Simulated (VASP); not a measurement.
Input of a VASP 6.6.1 run:

Contents of POSCAR:

```
Ti
1.0
    0.0000000000      1.9285000000      1.9285000000
    1.9285000000      0.0000000000      1.9285000000
    1.9285000000      1.9285000000      0.0000000000
Ti
1
Direct
    0.0000000000      0.0000000000      0.0000000000
```

File INCAR.step1:

```
PREC = Accurate
ENCUT = 520
ISMEAR = 0
SIGMA = 0.15
LREAL = False
LASPH = True
NELM = 100
NBANDS = 12
GGA = PE
ALGO = Normal
EDIFF = 1E-4
LWAVE = True
LCHARG = False
```

File INCAR.step2:

```
PREC = Accurate
ENCUT = 520
EDIFF = 1E-6
ISMEAR = 0
SIGMA = 0.15
LREAL = False
LASPH = True
NELM = 100
ALGO = Normal
ISIF = 2
LWAVE = False
LCHARG = False
METAGGA = R2SCAN
LMIXTAU = True
NBANDS = 12
ISTART = 1
```

File KPOINTS:

```
Automatic mesh
0
Gamma
  20 20 20
```

Potentials or basis: VASP PAW PBE potentials, release 64 (Ti_sv).

Launch:

```console
$ cat potpaw_PBE.64/Ti_sv/POTCAR > POTCAR
$ cp INCAR.step1 INCAR
$ mpirun -np 1 vasp_std > vasp.out
$ cp INCAR.step2 INCAR
$ mpirun -np 1 vasp_std > vasp.out
```

**Question.** Predict the band gap on the k mesh.

**Answer.** Zero (bands 6 and 7 overlap by 1.59 eV).

**Question.** Estimate the pressure.

**Answer.** 29.4 GPa.

Caveat: the cell differs from its parent crystal (strain -0.050 along x and y, -0.050 along z); the cell stands under pressure; the PAW data sets were made with another functional, which shifts forces and pressure a little.

The r2SCAN single point behind this took 2.7 min (wall time) on one MPI rank of Intel Xeon Platinum 8375C (Ice Lake). The host was shared with other jobs, which can slow a run.
